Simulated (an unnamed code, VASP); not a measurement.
Sn4Se5: VASP beside the unnamed code

INCAR

```
PREC = Accurate
ENCUT = 520
EDIFF = 1E-7
ISMEAR = 1
SIGMA = 0.2
LREAL = F
LASPH = T
NELM = 80
ALGO = Normal
ISIF = 2
LWAVE = F
LCHARG = F
LDIPOL = T
IDIPOL = 3
DIPOL = 0.5 0.5 0.500
GGA = PE
NBANDS = 53
```

KPOINTS

```
regular mesh
0
Gamma
  9 9 1
```

File POSCAR:

```
Sn4Se5
1.0
    4.2862138071      0.0000000000      0.0000000000
   -2.1431069035      3.7119700430      0.0000000000
    0.0000000000      0.0000000000     28.9987156744
Se Sn
5 4
Direct
    0.3333333333      0.6666666667      0.2586321437
    0.0000000000      0.0000000000      0.3793160719
    0.6666666667      0.3333333333      0.5000000000
    0.3333333333      0.6666666667      0.6206839281
    0.0000000000      0.0000000000      0.7413678563
    0.6666666667      0.3333333333      0.3189741078
    0.3333333333      0.6666666667      0.4396580359
    0.0000000000      0.0000000000      0.5603419641
    0.6666666667      0.3333333333      0.6810258922
```

Input for the unnamed code:

```yaml
crystal:
  lattice:
    - [4.2862138071, 0.0, 0.0]
    - [-2.1431069035, 3.711970043, 0.0]
    - [0.0, 0.0, 28.9987156744]
  atoms:
    - { symbol: Se, position: [0.3333333333, 0.6666666667, 0.2586321437] }
    - { symbol: Sn, position: [0.6666666667, 0.3333333333, 0.3189741078] }
    - { symbol: Se, position: [0.0, 0.0, 0.3793160719] }
    - { symbol: Sn, position: [0.3333333333, 0.6666666667, 0.4396580359] }
    - { symbol: Se, position: [0.6666666667, 0.3333333333, 0.5] }
    - { symbol: Sn, position: [0.0, 0.0, 0.5603419641] }
    - { symbol: Se, position: [0.3333333333, 0.6666666667, 0.6206839281] }
    - { symbol: Sn, position: [0.6666666667, 0.3333333333, 0.6810258922] }
    - { symbol: Se, position: [0.0, 0.0, 0.7413678563] }
basis:
  ecutwfc: 420
kpoints:
  mp_grid: { grid: [9, 9, 1] }
hamiltonian:
  xc: pbe
scf:
  occupations: { method: methfessel_paxton, width: 0.2 }
output:
  forces: true
  stress: true
  eigenvalues: true
efield:
  axis: 3
  dipole_correction: true
  ramp_width: 0.04
```

Alike in both runs: task single point; functional PBE; k mesh 9 × 9 × 1; occupations methfessel-paxton of order 1, width 0.2 eV; no spin polarisation.

```csv
,VASP,unnamed code
version,VASP 6.6.1,unnamed code
potentials or method,"VASP PAW PBE potentials, release 64 (Se, Sn_d)","scalar-relativistic, plane waves, PAW"
plane-wave cutoff (eV),520,420
valence electrons in the cell,86,136
```

|  | VASP | unnamed code | unnamed code less VASP |
| --- | --- | --- | --- |
| gap on the k mesh at the Fermi level (eV) | none | none | - |
| rms of the force components (eV/Å) | 0.694 | 0.695 | +0.0010 |

A gap of «none» marks a metal or a gap that the smearing closes. VASP's potentials hold 86 valence electrons a cell and the unnamed code's 136, so a difference there can come from the potentials and not from the codes.

Cost of the runs:

|  | VASP | unnamed code |
| --- | --- | --- |
| wall time | not given | 49 s |
| run on | 1 core | 1 thread |
| processor | Intel Xeon 8259CL | Intel Xeon at 2.7 GHz |
| launch command | `mpirun -np 1 vasp_std > vasp.out` | `dft run input.yaml --threads 1 --pin off --max-ram 2560MiB --backend cpu --events-out ev --progress --plain --runs-dir out` |

Each time is that of a single run on a shared host, so it is rough. A run may also have computed things that aren't shown. The unnamed code was a development build. These times show the scale of the cost.
